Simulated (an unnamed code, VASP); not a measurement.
This is a calculation of Na3Cl for VASP 6.6.1.

INCAR

```
ALGO     = Normal         # electronic algorithm
EDIFF    = 1E-6           # SCF threshold, eV
ENCUT    = 520            # plane-wave cutoff, eV
GGA      = PS             # functional
ISIF     = 2              # what is computed and relaxed
ISMEAR   = -1             # smearing method
LASPH    = True           # aspherical terms in the spheres
LCHARG   = False          # write CHGCAR
LREAL    = False          # projectors in reciprocal space
LWAVE    = False          # write WAVECAR
NBANDS   = 22             # bands
NELM     = 100            # most SCF steps
PREC     = Accurate       # precision mode
SIGMA    = 0.05           # smearing width, eV
```

The input KPOINTS:

```
k-points
0
Gamma
  8 8 3
```

POSCAR

```
Na3Cl
1.0
    3.4864163500      0.0000000000      0.0000000000
    0.0000000000      3.4864163500      0.0000000000
    0.0000000000      0.0000000000      9.4869652300
Cl Na
1 3
Direct
    0.0000000000      0.0000000000      0.0000000000
    0.5000000000      0.5000000000      0.1743329800
    0.5000000000      0.5000000000      0.8256670200
    0.0000000000      0.0000000000      0.5000000000
```

Potentials or basis: VASP PAW PBE potentials, release 64 (Cl, Na_pv).

Run with:

```sh
$ cat potpaw_PBE.64/Cl/POTCAR potpaw_PBE.64/Na_pv/POTCAR > POTCAR
$ mpirun -np 1 vasp_std > vasp.out
```

Set up the same calculation for the unnamed code. Potentials there: all-electron LAPW, scalar-relativistic.

As run (the cutoff follows the program's own potentials):

input.yaml

```yaml
crystal:
  lattice:
    - [3.48641635, 0.0, 0.0]
    - [0.0, 3.48641635, 0.0]
    - [0.0, 0.0, 9.48696523]
  atoms:
    - { symbol: Cl, position: [0.0, 0.0, 0.0] }
    - { symbol: Na, position: [0.5, 0.5, 0.17433298] }
    - { symbol: Na, position: [0.5, 0.5, 0.82566702] }
    - { symbol: Na, position: [0.0, 0.0, 0.5] }
kpoints:
  mp_grid: { grid: [8, 8, 3] }
scf:
  occupations: { method: fermi_dirac, width: 0.05 }
hamiltonian:
  xc: pbesol
  pseudopotentials: { kind: all_electron, lapw: { basis_error: 0.001 } }
output:
  forces: true
  stress: true
  eigenvalues: true
  populations: true
```

Potentials or basis: all-electron LAPW, scalar-relativistic.

Launch:

```console
$ dft run input.yaml --threads 2 --pin off --max-ram 8192MiB --backend cpu --events-out ev --progress --plain --runs-dir out
```

Both were run:

|  | VASP | unnamed code | unnamed code less VASP |
| --- | --- | --- | --- |
| gap on the k mesh at the Fermi level (eV) | none | none | - |
| pressure (GPa) | 0.1 | 0.1 | +0.02 |
| rms of the force components (eV/Å) | 0.030 | 0.028 | -0.0016 |

VASP's potentials were made for PBE, not for PBEsol. Atom by atom the forces differ by 0.002 eV/Å (rms over components). A gap of «none» marks a metal or a gap that the smearing closes. The unnamed code ran all-electron here, and VASP with PAW potentials.

Cost of the runs:

|  | VASP | unnamed code |
| --- | --- | --- |
| wall time | not given | 5.5 s |
| run on | 1 core | 2 threads |
| processor | Intel Xeon 8259CL | Arm Neoverse V2 |
| launch command | `mpirun -np 1 vasp_std > vasp.out` | `dft run input.yaml --threads 2 --pin off --max-ram 8192MiB --backend cpu --events-out ev --progress --plain --runs-dir out` |

Each run was timed once on a shared host, so it is rough. A time includes anything else that the run computed. The unnamed code was a development build. These times show the scale of the cost.
